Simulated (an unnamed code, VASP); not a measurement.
# One calculation of Ga4Sb3N, two programs

File INCAR:

```
SYSTEM = Ga4Sb3N
ALGO = Normal
EDIFF = 1E-7
ENCUT = 520
GGA = PE
ISIF = 2
ISMEAR = -1
LASPH = .TRUE.
LCHARG = .FALSE.
LREAL = .FALSE.
LWAVE = .FALSE.
NBANDS = 46
NELM = 60
PREC = Accurate
SIGMA = 0.02
```

File KPOINTS:

```
k-points
0
G
  6 6 4
  0 0 0
```

POSCAR

```
Ga4Sb3N
1.0
    7.6447596339     -2.0306889521      0.0553161362
    7.6447596339      2.0306889521      0.0553161362
   -3.3118567591      0.0000000000      6.0914149852
N Sb Ga
1 3 4
Direct
    0.0023959687      0.0023959687      0.6517681820
    0.7418819043      0.7418819043      0.0761798816
    0.4965786301      0.4965786301      0.1615258708
    0.2669053585      0.2669053585      0.6147451253
    0.1493443177      0.1493443177      0.8159351604
    0.9444064381      0.9444064381      0.3266644990
    0.6851829797      0.6851829797      0.3698533098
    0.4633044030      0.4633044030      0.7333279709
```

Input for the unnamed code:

```yaml
crystal:
  lattice:
    - [7.6447596339, -2.0306889521, 0.0553161362]
    - [7.6447596339, 2.0306889521, 0.0553161362]
    - [-3.3118567591, 0.0, 6.0914149852]
  atoms:
    - { symbol: "N", position: [0.0023959687, 0.0023959687, 0.651768182] }
    - { symbol: Sb, position: [0.7418819043, 0.7418819043, 0.0761798816] }
    - { symbol: Ga, position: [0.1493443177, 0.1493443177, 0.8159351604] }
    - { symbol: Ga, position: [0.9444064381, 0.9444064381, 0.326664499] }
    - { symbol: Sb, position: [0.4965786301, 0.4965786301, 0.1615258708] }
    - { symbol: Sb, position: [0.2669053585, 0.2669053585, 0.6147451253] }
    - { symbol: Ga, position: [0.6851829797, 0.6851829797, 0.3698533098] }
    - { symbol: Ga, position: [0.463304403, 0.463304403, 0.7333279709] }
kpoints:
  mp_grid: { grid: [6, 6, 4] }
  band_path:
    path:
      - [[0.0, 0.0, 0.0], [0.272675675406, -0.272675675406, 3.439338857235e-19]]
      - [[0.727324324594, 0.272675675406, 9.540308440818e-17], [0.5, 0.5, 9.540308440818e-17], [0.0, 0.0, 0.0], [-4.456617940012e-18, -4.456617940012e-18, 0.5], [0.249108958559, -0.249108958559, 0.5]]
      - [[-0.249108958559, -0.750891041441, 0.5], [-0.5, -0.5, 0.5], [0.0, 0.0, 0.0]]
      - [[9.414585809405e-17, -0.5, 0.5], [0.0, 0.0, 0.0], [0.5, -1.06932771916e-16, 4.770154220409e-17]]
    npoints: 10
hamiltonian:
  xc: pbe
scf:
  occupations: { method: fermi_dirac, width: 0.02 }
  n_extra_bands: 6
output:
  forces: true
  stress: true
  eigenvalues: true
  write_density: true
  write_potential: true
  elf: true
  volumetric_format: npy
```

Alike in both runs: task single point; functional PBE; k mesh 6 × 6 × 4; occupations fermi-dirac, width 0.02 eV; no spin polarisation.

```csv
,VASP,unnamed code
version,VASP 6.6.1,unnamed code
potentials or method,"VASP PAW PBE potentials, release 64 (N, Sb, Ga_d)","plane waves, PAW"
plane-wave cutoff (eV),520,420
valence electrons in the cell,72,102
```

The unnamed code gave:

- pressure (GPa): 2.3
- rms of the force components (eV/Å): 0.085

Estimate VASP's values.

pressure (GPa): 2.4; rms of the force components (eV/Å): 0.088.

VASP's potentials hold 72 valence electrons a cell and the unnamed code's 102, so a difference there can come from the potentials and not from the codes.

Neither program's run includes spin-orbit coupling.

Cost of the runs:

|  | unnamed code | VASP |
| --- | --- | --- |
| wall time | 32 s | not given |
| run on | 4 threads | 1 core |
| processor | Arm Neoverse V1 | Intel Xeon Platinum 8488C (Sapphire Rapids) |
| launch command | `dft run input.yaml --threads 4 --pin off --max-ram 6451MiB --backend cpu --events-out ev --progress --plain --runs-dir out` | `mpirun -np 1 vasp_std > vasp.out` |

Each time is that of a single run on a host shared with other jobs, which can slow it. A time includes anything else that the run computed. The unnamed code was a development build. These times show the scale of the cost.
